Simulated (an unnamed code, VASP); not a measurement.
# Pd in VASP and in the unnamed code

```
Pd
1.0
     0.00000    1.95865    1.95865
     1.95865    0.00000    1.95865
     1.95865    1.95865    0.00000
Pd
1
Direct
  0.00000 0.00000 0.00000
```

Alike in both runs: task single point; functional LDA; k mesh 8 × 8 × 8; occupations gaussian, width 0.1 eV; no spin polarisation.

|  | VASP | unnamed code |
| --- | --- | --- |
| version | VASP 6.6.1 | unnamed code |
| potentials or method | VASP PAW LDA potentials, release 64 (Pd), cutoff 520 eV | scalar-relativistic, plane waves, PAW |
| valence electrons in the cell | 10 | 18 |

|  | VASP | unnamed code | unnamed code less VASP |
| --- | --- | --- | --- |
| gap on the k mesh at the Fermi level (eV) | none | none | - |
| pressure (GPa) | -10.6 | -10.9 | -0.33 |

LDA's correlation is that of Perdew and Zunger in VASP and of Perdew and Wang (1992) in the unnamed code. A gap of «none» marks a metal or a gap that the smearing closes. VASP's potentials hold 10 valence electrons a cell and the unnamed code's 18, so a difference there can come from the potentials and not from the codes.

Run times:

|  | VASP | unnamed code |
| --- | --- | --- |
| wall time | not given | 1 s |
| run on | 1 core | 4 threads |
| processor | Intel Xeon 6975P-C (Granite Rapids) | Intel Xeon 6975P-C (Granite Rapids) |
| launch command | `mpirun -np 1 vasp_std > vasp.out` | `dft run input.yaml --threads 4 --pin off --max-ram 10240MiB --backend cpu --events-out ev --progress --plain --runs-dir out` |

Each time is that of a single run on a shared host, so it is rough. A time includes anything else that the run computed. The unnamed code was a development build.
